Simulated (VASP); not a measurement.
# NbH (Fmm2) in VASP: single point with PBEsol

Aim: the single point of NbH with PBEsol.

All numbers are computed with VASP 6.6.1; they aren't measurements. Logs are shortened: lines on timing, memory, paths and dates and some standing lists are left out, and cuts for length are marked.

## (1) The cell of the first run

The structure is orthorhombic, space group Fmm2 (No. 42). Conventional cell: a = 3.969 Å, b = 4.545 Å, c = 4.545 Å, α = 90.00°, β = 90.00°, γ = 90.00°. Nb (site symmetry mm2) has 6 H at 2.00 to 2.50 Å within 2.6 Å. Within 2.6 Å of H (site symmetry mm2) lie 6 Nb at 2.00 to 2.50 Å.

## (2) Single point, PBEsol (atom 2 (H) moved by (-0.225, +0.000) A along [1 1 0] and z)

INCAR

```
PREC = Accurate
ENCUT = 520
EDIFF = 1E-6
ISMEAR = 0
SIGMA = 0.15
LREAL = False
LASPH = True
NELM = 100
ALGO = Normal
ISIF = 2
LWAVE = False
LCHARG = False
GGA = PS
NBANDS = 14
```

KPOINTS

```
regular mesh
0
Gamma
  20 20 20
```

POSCAR

```
NbH
1.0
   -1.6069640000      1.6069640000      1.9843010000
    1.6069640000     -1.6069640000      1.9843010000
    1.6069640000      1.6069640000     -1.9843010000
Nb H
1 1
Direct
    0.0000000000      0.0000000000      0.0000000000
    0.4504970162      0.4504970162     -0.0990059676
```

Potentials or basis: VASP PAW PBE potentials, release 64 (Nb_sv, H).

Started as:

```sh
$ cat potpaw_PBE.64/Nb_sv/POTCAR potpaw_PBE.64/H/POTCAR > POTCAR
$ mpirun -np 1 vasp_std > vasp.out
```

OUTCAR:

```text
PREC = Accurate
   ENCUT = 520
   EDIFF = 1E-6
   ISMEAR = 0
   LREAL = False
   LASPH = True
   NELM = 100
   ISIF = 2
   GGA = PS

 ion  position               nearest neighbor table
   1  0.000  0.000  0.000-
   2  0.450  0.450  0.901-

  LATTYP: Found a body centered tetragonal cell.
 ALAT       =     3.2139280000
 C/A-ratio  =     1.2348135988

  Lattice vectors:

 A1 = (  -1.6069640000,   1.6069640000,   1.9843010000)
 A2 = (   1.6069640000,  -1.6069640000,   1.9843010000)
 A3 = (   1.6069640000,   1.6069640000,  -1.9843010000)

Analysis of symmetry for initial positions (statically):
=====================================================================
 Subroutine PRICEL returns:
 Original cell was already a primitive cell.

 Routine SETGRP: Setting up the symmetry group for a
 body centered tetragonal supercell.

 Subroutine GETGRP returns: Found  4 space group operations
 (whereof  4 operations were pure point group operations)
 out of a pool of 16 trial point group operations.

The static configuration has the point symmetry C_2v.

Analysis of symmetry for dynamics (positions and initial velocities):
=====================================================================
 Subroutine PRICEL returns:
 Original cell was already a primitive cell.

 Routine SETGRP: Setting up the symmetry group for a
 body centered tetragonal supercell.

 Subroutine GETGRP returns: Found  4 space group operations
 (whereof  4 operations were pure point group operations)
 out of a pool of 16 trial point group operations.

The dynamic configuration has the point symmetry C_2v.

 Subroutine INISYM returns: Found  4 space group operations
 (whereof  4 operations are pure point group operations),
 and found     1 'primitive' translations

----------------------------------------------------------------------------------------

                                     Primitive cell

  volume of cell :      20.4965

  direct lattice vectors                    reciprocal lattice vectors
    -1.606964000  1.606964000  1.984301000     0.000000000  0.311145738  0.251977901
     1.606964000 -1.606964000  1.984301000     0.311145738  0.000000000  0.251977901
     1.606964000  1.606964000 -1.984301000     0.311145738  0.311145738  0.000000000

  length of vectors
     3.016971504  3.016971504  3.016971504     0.400380485  0.400380485  0.440026523

  position of ions in fractional coordinates (direct lattice)
     0.000000000  0.000000000  0.000000000
     0.450497016  0.450497016  0.900994032

  ion indices of the primitive-cell ions
   primitive index   ion index
                 1           1
                 2           2

----------------------------------------------------------------------------------------

 KPOINTS: regular mesh

Automatic generation of k-mesh.
 Grid dimensions read from file:
 generate k-points for:   20   20   20

 Generating k-lattice:

  Cartesian coordinates                     Fractional coordinates (reciprocal lattice)
     0.000000000  0.015557287  0.012598895     0.050000000  0.000000000 -0.000000000
     0.015557287  0.000000000  0.012598895     0.000000000  0.050000000 -0.000000000
     0.015557287  0.015557287  0.000000000     0.000000000  0.000000000  0.050000000

  Length of vectors
     0.020019024  0.020019024  0.022001326

  Shift w.r.t. Gamma in fractional coordinates (k-lattice)
     0.000000000  0.000000000  0.000000000

 Subroutine IBZKPT returns following result:
 ===========================================

 Found   1166 irreducible k-points:

 Following reciprocal coordinates:
            Coordinates               Weight
  0.000000  0.000000  0.000000      1.000000
  0.050000 -0.000000  0.000000      8.000000
  0.100000 -0.000000  0.000000      8.000000
  0.150000  0.000000  0.000000      8.000000
  0.200000 -0.000000  0.000000      8.000000
  0.250000 -0.000000  0.000000      8.000000
[... 16 lines left out ...]
 -0.000000  0.350000 -0.050000      8.000000
  0.350000  0.050000  0.000000      8.000000
 [... further k-points ...]
   k-points           NKPTS =   1166   k-points in BZ     NKDIM =   1166   number of bands    NBANDS=     14
   number of dos      NEDOS =    301   number of ions     NIONS =      2
   total plane-waves  NPLWV =  13824
   dimension x,y,z NGX =    24 NGY =   24 NGZ =   24
   dimension x,y,z NGXF=    48 NGYF=   48 NGZF=   48
   ions per type =               1   1
   NGX,Y,Z   is equivalent  to a cutoff of  13.22, 13.22, 13.22 a.u.
   NGXF,Y,Z  is equivalent  to a cutoff of  26.45, 26.45, 26.45 a.u.
 SYSTEM =  unknown system
   PREC   = accura    normal or accurate (medium, high low for compatibility)
   ISTART =      0    job   : 0-new  1-cont  2-samecut
   ICHARG =      2    charge: 1-file 2-atom 10-const
   ISPIN  =      1    spin polarized calculation?
   LNONCOLLINEAR =      F non collinear calculations
   LSORBIT =      F    spin-orbit coupling
   LASPH  =      T    aspherical Exc in radial PAW
   ENCUT  =  520.0 eV  38.22 Ry    6.18 a.u.   5.61  5.61  5.61*2*pi/ulx,y,z
   NELM   =    100;   NELMIN=  2; NELMDL= -5     # of ELM steps
   EDIFF  = 0.1E-05   stopping-criterion for ELM
   LREAL  =      F    real-space projection
   EDIFFG = 0.1E-04   stopping-criterion for IOM
   NSW    =      0    number of steps for IOM
   IBRION =     -1    ionic relax: 0-MD 1-quasi-New 2-CG
   NFREE  =      0    steps in history (QN), initial steepest desc. (CG)
   ISIF   =      2    stress and relaxation
   ISYM   =      2    0-nonsym 1-usesym 2-fastsym
   POTIM  = 0.5000    time-step for ionic-motion
   TEBEG  =    0.0;   TEEND  =   0.0 temperature during run
   PSTRESS=    0.0 pullay stress
   NELECT =      14.0000    total number of electrons
   NUPDOWN=      -1.0000    fix difference up-down
   EMIN   =  10.00;   EMAX   =-10.00  energy-range for DOS
   EFERMI =   0.00;   METHOD = LEGACY
   ISMEAR =     0;   SIGMA  =   0.15  broadening in eV -4-tet -1-fermi 0-gaus
   EFERMI_NEDOS =   21; number of points for ismear=-14 and -15
   IALGO  =     38    algorithm
   IMIX   =      4    mixing-type and parameters
     AMIX     =   0.40;   BMIX     =  1.00
     AMIX_MAG =   1.60;   BMIX_MAG =  1.00
  volume/ion in A,a.u.               =      10.25        69.16
  Fermi-wavevector in a.u.,A,eV,Ry     =   1.441753  2.724518 28.281778  2.078652
  Thomas-Fermi vector in A             =   2.560350
   LORBIT       =      0    0 simple, 1 ext, 2 COOP (PROOUT), +10 PAW based schemes
   GGA     = PS    functional components
   LHFCALC =     F    Hartree Fock is set to
   AEXX    =    0.0000 exact exchange contribution
   IVDW    =     0    specifies the selected vdW correction
   LEPSILON=     F    determine dielectric tensor
   LRPA    =     F    only Hartree local field effects (RPA)
 non-spin polarized calculation
 Gauss-broadening in eV      SIGMA  =   0.15
  energy-cutoff  :      520.00
  volume of cell :       20.50
 maximum number of plane-waves:       566
   NGX = 11   NGY = 11   NGZ = 11

 number of electron      13.9999999 magnetization

 Free energy of the ion-electron system (eV)
  ---------------------------------------------------
  ext. energy  EPLUGINS =         0.00000000
  ---------------------------------------------------
  free energy    TOTEN  =       -14.61850960 eV

  energy without entropy =      -14.60620957  energy(sigma->0) =      -14.61235959

 E-fermi :  10.8855     XC(G=0): -12.5178

 val. band max:       10.8851841667   @ k =   0.0000  -0.4500  -0.0500
 cond. band min:      10.8858928737   @ k =   0.0000   0.0000  -0.1500
 fundamental gap:      0.0007087070
 Fermi energy:        10.8855375702

 k-point     1 :       0.0000    0.0000    0.0000
  band No.  band energies     occupation
      1     -44.1574      2.00000
      2     -19.7711      2.00000
      3     -19.7286      2.00000
      4     -19.7216      2.00000
      5       1.3134      2.00000
      6      10.1487      2.00000
      7      10.1986      2.00000
      8      11.5242      0.00000
      9      11.7603      0.00000
     10      12.8104      0.00000
     11      19.8028      0.00000
     12      22.2432      0.00000
     13      23.3334      0.00000
     14      24.4796      0.00000

 k-point     2 :       0.0500   -0.0000    0.0000
  band No.  band energies     occupation
      1     -44.1538      2.00000
      2     -19.7865      2.00000
      3     -19.7382      2.00000
      4     -19.7288      2.00000
      5       1.3920      2.00000
      6      10.1437      2.00000
      7      10.2172      2.00000
      8      11.4978      0.00000
      9      11.7371      0.00000
     10      12.7602      0.00000
     11      19.6400      0.00000
     12      22.4116      0.00000
     13      23.4163      0.00000
     14      24.5509      0.00000

 k-point     3 :       0.1000   -0.0000    0.0000
  band No.  band energies     occupation
      1     -44.1435      2.00000
      2     -19.8519      2.00000
      3     -19.7506      2.00000
      4     -19.7437      2.00000
      5       1.6226      2.00000
      6      10.0625      2.00000
      7      10.2778      2.00000
      8      11.4413      0.00000
      9      11.7124      0.00000
     10      12.6490      0.00000
     11      19.1773      0.00000
     12      22.8733      0.00000
     13      23.7323      0.00000
     14      24.9291      0.00000
[... 324 lines left out ...]
 k-point    23 :      -0.0000    0.3500   -0.0500
  band No.  band energies     occupation
      1     -44.0511      2.00000
      2     -20.4715      2.00000
      3     -19.8892      2.00000
      4     -19.7770      2.00000
      5       3.9554      2.00000
      6       8.3372      2.00000
      7       9.7173      2.00000
      8      11.2575      0.00045
      9      12.9409      0.00000
     10      13.6794      0.00000
     11      16.9939      0.00000
     12      23.4847      0.00000
     13      26.7277      0.00000
     14      28.2874      0.00000

 k-point    24 :       0.3500    0.0500    0.0000
  band No.  band energies     occupation
      1     -44.0322      2.00000
      2     -20.5937      2.00000
      3     -19.9137      2.00000
      4     -19.7845      2.00000
      5       4.5683      2.00000
      6       7.8495      2.00000
      7       9.5718      2.00000
      8      11.0704      0.08134
      9      13.3248      0.00000
     10      14.2503      0.00000
     11      17.1876      0.00000
     12      22.2132      0.00000
     13      26.7760      0.00000
     14      28.4545      0.00000

 [... further k-points ...]

------------------------ aborting loop because EDIFF is reached ----------------------------------------

  FORCE on cell =-STRESS in cart. coord.  units (eV):
  Direction    XX          YY          ZZ          XY          YZ          ZX
  --------------------------------------------------------------------------------------
  -------------------------------------------------------------------------------------
  Total       -0.6059436     -0.6059436     -1.4387020      0.3262159      0.0000000      0.0000000
  in kB      -47.3655899    -47.3655899   -112.4609063     25.4997475      0.0000000      0.0000000
  external PRESSURE =     -69.0640287 kB  Pullay stress =       0.0000000 kB

 VOLUME and BASIS-vectors are now :
 -----------------------------------------------------------------------------
  energy-cutoff  :      520.00
  volume of cell :       20.50
      direct lattice vectors                 reciprocal lattice vectors
    -1.606964000  1.606964000  1.984301000     0.000000000  0.311145738  0.251977901
     1.606964000 -1.606964000  1.984301000     0.311145738  0.000000000  0.251977901
     1.606964000  1.606964000 -1.984301000     0.311145738  0.311145738  0.000000000

 POSITION                                       TOTAL-FORCE (eV/Angst)
 -----------------------------------------------------------------------------------
      0.00000      0.00000      0.00000        -0.098270     -0.098270      0.000000
      1.44786      1.44786      0.00000         0.098270      0.098270      0.000000
 -----------------------------------------------------------------------------------
    total drift:                               -0.000047     -0.000047      0.000000

  FREE ENERGIE OF THE ION-ELECTRON SYSTEM (eV)
  ---------------------------------------------------
  free  energy   TOTEN  =       -14.6185096020 eV

  energy  without entropy=      -14.6062095688  energy(sigma->0) =      -14.61235959
```

Run time: 82 s. Hardware: 1 thread of Intel Xeon 6975P-C (Granite Rapids), shared host; peak memory 0.42 GiB.

Results:

```
Free energy            : -14.6185 eV
Pressure               : -6.9 GPa
Largest force          : 0.139 eV/Å
Band gap on the k mesh : zero (bands 7 and 8 overlap by 4.17 eV)
```

Forces in eV/Å, atoms in the order of the input:
```
Nb  -0.098 -0.098  0.000
H    0.098  0.098  0.000
```

Stress tensor (GPa, compression positive):
```
 -4.74   2.55   0.00
  2.55  -4.74   0.00
  0.00   0.00 -11.25
```

Levels at points of the mesh, in eV from the Fermi level:
```csv
k point,band 3,band 4,band 5,band 6,band 7,band 8,band 9,band 10,band 11,band 12
"(0.00, 0.00, 0.00)",-30.61,-30.61,-9.57,-0.74,-0.69,0.64,0.87,1.92,8.92,11.36
"(0.50, 0.00, 0.00)",-30.82,-30.67,-5.25,-4.01,-1.50,-0.06,3.18,4.20,7.40,8.66
"(0.50, 0.50, 0.00)",-31.02,-30.78,-8.02,-3.29,1.27,3.13,3.67,4.79,6.87,9.41
"(0.00, 0.00, 0.50)",-31.03,-30.77,-8.01,-3.24,1.06,3.14,3.66,4.78,8.26,8.71
"(0.50, 0.50, 0.50)",-31.10,-31.09,-8.03,-3.67,3.63,3.64,4.31,4.31,6.59,7.70
```

Caveat: the cell differs from its parent crystal (atom 2 (H) moved by (-0.225, +0.000) A along [1 1 0] and z); the cell stands under tension; the PAW data sets were made with another functional, which shifts forces and pressure a little.
